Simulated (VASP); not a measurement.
The system is Ce2VO4.

```xyz
7
Lattice="0.0000 3.8437 0.0000 3.8437 0.0000 0.0000 1.9219 1.9219 -6.1347" Properties=species:S:1:pos:R:3 pbc="T T T"
Ce    1.9219    1.9219   -1.7668
Ce    3.8437    3.8437   -4.3679
O     0.0000    1.9219    0.0000
O     1.9219    0.0000    0.0000
O     1.9219    1.9219   -4.0979
O     3.8437    3.8437   -2.0367
V     0.0000    0.0000    0.0000
```

Base run:

```yaml
Program: VASP 6.6.1
Functional: r2SCAN
Dispersion: D3(BJ)
Potentials_or_basis: VASP PAW PBE potentials, release 64 (Ce, O, V_sv)
Cutoff: 800 eV
k_mesh: 5 × 5 × 5
Occupations: fermi-dirac, width 0.1 eV
Spin: no spin polarisation
```

Its results: band gap on the k mesh zero (an odd number of electrons rules out a gap without spin polarisation); pressure -4.8 GPa; largest force 0.833 eV/Å.

**Question.** The run is repeated on the same cell with these changes: dispersion from D3(BJ) to none. What comes out?

**Answer.** Band gap on the k mesh zero (an odd number of electrons rules out a gap without spin polarisation); pressure -3.0 GPa; largest force 0.832 eV/Å.

Dispersion adds attraction, which lowers the pressure at fixed volume and, as a term added to the energy, leaves the levels alone.

Caveats: the PAW data sets were made with another functional, which shifts forces and pressure a little; spin-orbit coupling is left out, which moves the levels of the heavy elements; an odd number of electrons without spin polarisation forces a metal; a magnetic or distorted state may lie lower; the run has no spin polarisation; semilocal functionals describe open f shells poorly, which spoils levels, moments and volumes; the cell stands under tension (at least some runs).

Wall-clock times with 7 atoms in the input: r2SCAN+D3(BJ) single point, 11 min; r2SCAN single point, 13 min. They ran on one MPI rank of Intel Xeon 8259CL. Launch command: `mpirun -np 1 vasp_std > vasp.out`. The times give a sense of scale, and aren't a controlled comparison. The hosts were shared with other jobs.
